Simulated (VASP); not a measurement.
# Mg (P1) in VASP: single point with PBE

Aim: the single point of Mg with PBE.

Everything below comes from runs of VASP 6.6.1. Logs are shortened: lines on timing, memory, paths and dates and some standing lists are left out, and cuts for length are marked.

## 1. The cell of the first run

The typed cell holds 8 atoms: a = 6.201 Å, b = 6.502 Å, c = 6.201 Å, α = 105.23°, β = 116.72°, γ = 105.21°.

## 2. Single point, PBE

INCAR

```
ALGO     = Normal         # electronic algorithm
EDIFF    = 1E-6           # SCF threshold, eV
ENCUT    = 520            # plane-wave cutoff, eV
GGA      = PE             # functional
GGA_COMPAT= False        
ISIF     = 2              # what is computed and relaxed
ISMEAR   = -1             # smearing method
LASPH    = True           # aspherical terms in the spheres
LCHARG   = False          # write CHGCAR
LREAL    = False          # projectors in reciprocal space
LWAVE    = False          # write WAVECAR
NBANDS   = 18             # bands
NELM     = 120            # most SCF steps
PREC     = Accurate       # precision mode
SIGMA    = 0.05           # smearing width, eV
```

KPOINTS

```
k-points
0
Gamma
  3 3 3
```

POSCAR

```
Mg
1.0
    3.2530660000      0.0005250000     -5.2795330000
   -3.2532880000      5.6290420000     -0.0006980000
    3.2527150000     -0.0009850000      5.2793170000
Mg
8
Direct
    1.0368029410      0.3154745243      0.2971256590
    0.0368045525      0.8445228577      0.3096024214
    0.5553774782      0.3695672925      0.8074971974
    0.5443035132      0.8127112723      0.8006550151
    0.4691455655      0.1443404334      0.2230086287
    0.4412526742      0.6605303323      0.2382134100
    0.9655234748      0.1989856744      0.6879376517
    0.9334850946      0.6588228438      0.6919170075
```

Potentials or basis: VASP PAW PBE potentials, release 64 (Mg).

Command:

```bash
$ cat potpaw_PBE.64/Mg/POTCAR > POTCAR
$ mpirun -np 1 vasp_std > vasp.out
```

OUTCAR:

```text
EDIFF = 1E-6
   ENCUT = 520
   GGA = PE
   ISIF = 2
   ISMEAR = -1
   LASPH = True
   LREAL = False
   NELM = 120
   PREC = Accurate

 ion  position               nearest neighbor table
   1  0.037  0.315  0.297-   7 2.90   2 3.08   6 3.12   5 3.17   3 3.19   4 3.24   4 3.26   8 3.27
                             5 3.32   3 3.35   2 3.42   7 3.44
   2  0.037  0.845  0.310-   1 3.08   7 3.10   3 3.15   8 3.15   4 3.16   6 3.20   5 3.22   6 3.35
                             4 3.36   3 3.36   8 3.39   1 3.42
   3  0.555  0.370  0.807-   4 2.91   8 3.07   2 3.15   1 3.19   7 3.19   5 3.26   6 3.31   7 3.32
                             1 3.35   2 3.36   5 3.45   4 3.59
   4  0.544  0.813  0.801-   3 2.91   6 3.07   8 3.11   2 3.16   5 3.22   1 3.24   1 3.26   8 3.34
                             2 3.36   6 3.37   7 3.57   3 3.59
   5  0.469  0.144  0.223-   7 2.97   6 3.13   1 3.17   8 3.20   2 3.22   4 3.22   3 3.26   1 3.32
                             8 3.32   6 3.38   3 3.45   7 3.57
   6  0.441  0.661  0.238-   4 3.07   8 3.09   1 3.12   5 3.13   2 3.20   7 3.21   3 3.31   2 3.35
                             7 3.37   4 3.37   5 3.38   8 3.43
   7  0.966  0.199  0.688-   1 2.90   5 2.97   8 3.04   2 3.10   3 3.19   6 3.21   3 3.32   6 3.37
                             1 3.44   8 3.47   4 3.57   5 3.57
   8  0.933  0.659  0.692-   7 3.04   3 3.07   6 3.09   4 3.11   2 3.15   5 3.20   1 3.27   5 3.32
                             4 3.34   2 3.39   6 3.43   7 3.47

  LATTYP: Found a triclinic cell.
 ALAT       =    12.4011106661
 B/A-ratio  =     0.5000586550
 C/A-ratio  =     0.9077916040
 COS(alpha) =     0.0001695227
 COS(beta)  =     0.4541024139
 COS(gamma) =     0.8625862819

  Lattice vectors:

 A1 = (  -3.2528440000,  -5.6300920000,  10.5597640000)
 A2 = (  -3.2530660000,  -0.0005250000,   5.2795330000)
 A3 = (   0.0007950000, -11.2576240000,   0.0016120000)

Analysis of symmetry for initial positions (statically):
=====================================================================
 Subroutine PRICEL returns:
 Original cell was already a primitive cell.

 Routine SETGRP: Setting up the symmetry group for a
 triclinic supercell.

 Subroutine GETGRP returns: Found  1 space group operations
 (whereof  1 operations were pure point group operations)
 out of a pool of  2 trial point group operations.

The static configuration has the point symmetry C_1 .

Analysis of symmetry for dynamics (positions and initial velocities):
=====================================================================
 Subroutine PRICEL returns:
 Original cell was already a primitive cell.

 Routine SETGRP: Setting up the symmetry group for a
 triclinic supercell.

 Subroutine GETGRP returns: Found  1 space group operations
 (whereof  1 operations were pure point group operations)
 out of a pool of  2 trial point group operations.

The dynamic configuration has the point symmetry C_1 .

 Subroutine INISYM returns: Found  1 space group operations
 (whereof  1 operations are pure point group operations),
 and found     1 'primitive' translations

----------------------------------------------------------------------------------------

                                     Primitive cell

  volume of cell :     193.3316

  direct lattice vectors                    reciprocal lattice vectors
     3.253066000  0.000525000 -5.279533000     0.153712584  0.088825987 -0.094689471
    -3.253288000  5.629042000 -0.000698000     0.000012562  0.177657386  0.000025407
     3.252715000 -0.000985000  5.279317000     0.153718874  0.088853110  0.094725100

  length of vectors
     6.201282720  6.501538059  6.200914757     0.201205642  0.177657388  0.201239191

  position of ions in fractional coordinates (direct lattice)
     0.036802941  0.315474524  0.297125659
     0.036804553  0.844522858  0.309602421
     0.555377478  0.369567293  0.807497197
     0.544303513  0.812711272  0.800655015
     0.469145565  0.144340433  0.223008629
     0.441252674  0.660530332  0.238213410
     0.965523475  0.198985674  0.687937652
     0.933485095  0.658822844  0.691917008

  ion indices of the primitive-cell ions
   primitive index   ion index
                 1           1
                 2           2
                 3           3
                 4           4
                 5           5
                 6           6
                 7           7
                 8           8

----------------------------------------------------------------------------------------

 KPOINTS: k-points

Automatic generation of k-mesh.
 Grid dimensions read from file:
 generate k-points for:    3    3    3

 Generating k-lattice:

  Cartesian coordinates                     Fractional coordinates (reciprocal lattice)
     0.051237528  0.029608662 -0.031563157     0.333333333 -0.000000000  0.000000000
     0.000004187  0.059219129  0.000008469    -0.000000000  0.333333333  0.000000000
     0.051239625  0.029617703  0.031575033     0.000000000 -0.000000000  0.333333333

  Length of vectors
     0.067068547  0.059219129  0.067079730

  Shift w.r.t. Gamma in fractional coordinates (k-lattice)
     0.000000000  0.000000000  0.000000000

 Subroutine IBZKPT returns following result:
 ===========================================

 Found     14 irreducible k-points:

 Following reciprocal coordinates:
            Coordinates               Weight
  0.000000  0.000000  0.000000      1.000000
  0.333333 -0.000000  0.000000      2.000000
  0.000000  0.333333  0.000000      2.000000
  0.333333  0.333333  0.000000      2.000000
 -0.333333  0.333333  0.000000      2.000000
  0.000000 -0.000000  0.333333      2.000000
  0.333333 -0.000000  0.333333      2.000000
 -0.333333 -0.000000  0.333333      2.000000
  0.000000  0.333333  0.333333      2.000000
  0.333333  0.333333  0.333333      2.000000
 -0.333333  0.333333  0.333333      2.000000
  0.000000 -0.333333  0.333333      2.000000
  0.333333 -0.333333  0.333333      2.000000
 -0.333333 -0.333333  0.333333      2.000000
   k-points           NKPTS =     14   k-points in BZ     NKDIM =     14   number of bands    NBANDS=     18
   number of dos      NEDOS =    301   number of ions     NIONS =      8
   total plane-waves  NPLWV = 110592
   dimension x,y,z NGX =    48 NGY =   48 NGZ =   48
   dimension x,y,z NGXF=    96 NGYF=   96 NGZF=   96
   ions per type =               8
   NGX,Y,Z   is equivalent  to a cutoff of  12.87, 12.27, 12.87 a.u.
   NGXF,Y,Z  is equivalent  to a cutoff of  25.74, 24.55, 25.74 a.u.
 SYSTEM =  unknown system
   PREC   = accura    normal or accurate (medium, high low for compatibility)
   ISTART =      0    job   : 0-new  1-cont  2-samecut
   ICHARG =      2    charge: 1-file 2-atom 10-const
   ISPIN  =      1    spin polarized calculation?
   LNONCOLLINEAR =      F non collinear calculations
   LSORBIT =      F    spin-orbit coupling
   LASPH  =      T    aspherical Exc in radial PAW
   ENCUT  =  520.0 eV  38.22 Ry    6.18 a.u.  11.53 12.09 11.53*2*pi/ulx,y,z
   NELM   =    120;   NELMIN=  2; NELMDL= -5     # of ELM steps
   EDIFF  = 0.1E-05   stopping-criterion for ELM
   LREAL  =      F    real-space projection
   EDIFFG = 0.1E-04   stopping-criterion for IOM
   NSW    =      0    number of steps for IOM
   IBRION =     -1    ionic relax: 0-MD 1-quasi-New 2-CG
   NFREE  =      0    steps in history (QN), initial steepest desc. (CG)
   ISIF   =      2    stress and relaxation
   ISYM   =      2    0-nonsym 1-usesym 2-fastsym
   POTIM  = 0.5000    time-step for ionic-motion
   TEBEG  =    0.0;   TEEND  =   0.0 temperature during run
   PSTRESS=    0.0 pullay stress
   NELECT =      16.0000    total number of electrons
   NUPDOWN=      -1.0000    fix difference up-down
   EMIN   =  10.00;   EMAX   =-10.00  energy-range for DOS
   EFERMI =   0.00;   METHOD = LEGACY
   ISMEAR =    -1;   SIGMA  =   0.05  broadening in eV -4-tet -1-fermi 0-gaus
   EFERMI_NEDOS =   21; number of points for ismear=-14 and -15
   IALGO  =     38    algorithm
   IMIX   =      4    mixing-type and parameters
     AMIX     =   0.40;   BMIX     =  1.00
     AMIX_MAG =   1.60;   BMIX_MAG =  1.00
  volume/ion in A,a.u.               =      24.17       163.08
  Fermi-wavevector in a.u.,A,eV,Ry     =   0.713423  1.348174  6.924993  0.508973
  Thomas-Fermi vector in A             =   1.801057
   LORBIT       =      0    0 simple, 1 ext, 2 COOP (PROOUT), +10 PAW based schemes
   GGA     = PE    functional components
   LHFCALC =     F    Hartree Fock is set to
   AEXX    =    0.0000 exact exchange contribution
   IVDW    =     0    specifies the selected vdW correction
   LEPSILON=     F    determine dielectric tensor
   LRPA    =     F    only Hartree local field effects (RPA)
 non-spin polarized calculation
  energy-cutoff  :      520.00
  volume of cell :      193.33
 maximum number of plane-waves:      5222
 NGX is ok and might be reduce to    48

 number of electron      16.0000000 magnetization

 Free energy of the ion-electron system (eV)
  ---------------------------------------------------
  ext. energy  EPLUGINS =         0.00000000
  ---------------------------------------------------
  free energy    TOTEN  =       -11.36147574 eV

  energy without entropy =      -11.30377650  energy(sigma->0) =      -11.33262612

 E-fermi :   2.3661     XC(G=0):  -8.3228

 val. band max:        2.3420051622   @ k =  -0.3333   0.3333   0.3333
 cond. band min:       2.3770134942   @ k =   0.0000   0.3333   0.3333
 fundamental gap:      0.0350083320
 Fermi energy:         2.3661171887

 k-point     1 :       0.0000    0.0000    0.0000
  band No.  band energies     occupation
      1      -4.3686      2.00000
      2       0.1538      2.00000
      3       0.2687      2.00000
      4       0.7637      2.00000
      5       0.9300      2.00000
      6       1.2264      2.00000
[... 10 lines left out ...]
     17       5.8944      0.00000
     18       8.9347      0.00000

 k-point     2 :       0.3333   -0.0000    0.0000
  band No.  band energies     occupation
      1      -3.6960      2.00000
      2      -1.7072      2.00000
      3      -0.6432      2.00000
      4      -0.3323      2.00000
      5       0.0282      2.00000
      6       0.1539      2.00000
[... 10 lines left out ...]
     17       5.9884      0.00000
     18       6.7257      0.00000

 k-point     3 :       0.0000    0.3333    0.0000
  band No.  band energies     occupation
      1      -3.8463      2.00000
      2      -2.2781      2.00000
      3       0.4920      2.00000
      4       0.5163      2.00000
      5       0.5728      2.00000
      6       0.5968      2.00000
[... 10 lines left out ...]
     17       6.5813      0.00000
     18       6.6276      0.00000

 k-point     4 :       0.3333    0.3333    0.0000
  band No.  band energies     occupation
      1      -2.7487      2.00000
      2      -2.5832      2.00000
      3      -2.1823      2.00000
      4      -0.4160      2.00000
      5       0.7410      2.00000
      6       0.9303      2.00000
[... 165 lines left out ...]
      4      -0.2275      2.00000
      5      -0.0995      2.00000
      6       0.0769      2.00000
[... 10 lines left out ...]
     17       6.0892      0.00000
     18       6.7094      0.00000

 k-point    13 :       0.3333   -0.3333    0.3333
  band No.  band energies     occupation
      1      -2.8331      2.00000
      2      -1.6097      2.00000
      3      -1.5369      2.00000
      4      -1.3980      2.00000
      5      -1.2736      2.00000
      6       1.7409      1.99999
[... 10 lines left out ...]
     17       7.0620      0.00000
     18       7.2123      0.00000

 k-point    14 :      -0.3333   -0.3333    0.3333
  band No.  band energies     occupation
      1      -3.2563      2.00000
      2      -1.7241      2.00000
      3      -1.4729      2.00000
      4      -0.6310      2.00000
      5      -0.5237      2.00000
      6       0.1336      2.00000
[... 10 lines left out ...]
     17       6.0712      0.00000
     18       6.6317      0.00000

------------------------ aborting loop because EDIFF is reached ----------------------------------------

  FORCE on cell =-STRESS in cart. coord.  units (eV):
  Direction    XX          YY          ZZ          XY          YZ          ZX
  --------------------------------------------------------------------------------------
  -------------------------------------------------------------------------------------
  Total        0.9736206      0.6688766     -5.0304620     -0.5147980     -0.0626580      0.1970540
  in kB        8.0685878      5.5431135    -41.6884411     -4.2662339     -0.5192595      1.6330260
  external PRESSURE =      -9.3589133 kB  Pullay stress =       0.0000000 kB

 VOLUME and BASIS-vectors are now :
 -----------------------------------------------------------------------------
  energy-cutoff  :      520.00
  volume of cell :      193.33
      direct lattice vectors                 reciprocal lattice vectors
     3.253066000  0.000525000 -5.279533000     0.153712584  0.088825987 -0.094689471
    -3.253288000  5.629042000 -0.000698000     0.000012562  0.177657386  0.000025407
     3.252715000 -0.000985000  5.279317000     0.153718874  0.088853110  0.094725100

 POSITION                                       TOTAL-FORCE (eV/Angst)
 -----------------------------------------------------------------------------------
      0.05986      1.77555      1.37410        -0.393643      0.211446     -0.394702
     -1.62070      4.75357      1.43959         0.166636     -0.123331     -0.111122
      3.23093      2.07981      1.33064         0.362007     -0.622236      0.140864
      1.73097      4.57428      1.35268        -0.335458      0.530436      0.211238
      1.78196      0.81252     -1.29964        -0.569566      0.088737     -0.035754
      0.06137      3.71815     -1.07246        -0.171226     -0.034579     -0.300334
      4.73122      1.11993     -1.46581         0.697387     -0.377228      0.591015
      3.14396      3.70835     -1.27598         0.243863      0.326755     -0.101205
 -----------------------------------------------------------------------------------
    total drift:                                0.000003      0.000000     -0.000005

  FREE ENERGIE OF THE ION-ELECTRON SYSTEM (eV)
  ---------------------------------------------------
  free  energy   TOTEN  =       -11.3614757448 eV

  energy  without entropy=      -11.3037764994  energy(sigma->0) =      -11.33262612
```

Wall time 75 s (1 thread of Intel Xeon (Emerald Rapids), shared host); peak memory 0.31 GiB.

What came out:

- Free energy: -11.3615 eV
- Pressure: -0.9 GPa
- Largest force: 0.989 eV/Å
- Band gap on the k mesh: zero (bands 8 and 9 overlap by 1.21 eV)

Forces in eV/Å, atoms in the order of the input:
```
Mg  -0.394  0.211 -0.395
Mg   0.167 -0.123 -0.111
Mg   0.362 -0.622  0.141
Mg  -0.335  0.530  0.211
Mg  -0.570  0.089 -0.036
Mg  -0.171 -0.035 -0.300
Mg   0.697 -0.377  0.591
Mg   0.244  0.327 -0.101
```

Stress tensor (GPa, compression positive):
```
 0.81 -0.43  0.16
-0.43  0.55 -0.05
 0.16 -0.05 -4.17
```

Caveat: the k points lie up to 0.42 Å⁻¹ apart, too coarse for converged energies and pressures of a metal.

The gap in the log of VASP goes by the Fermi energy; the results here count the filled bands.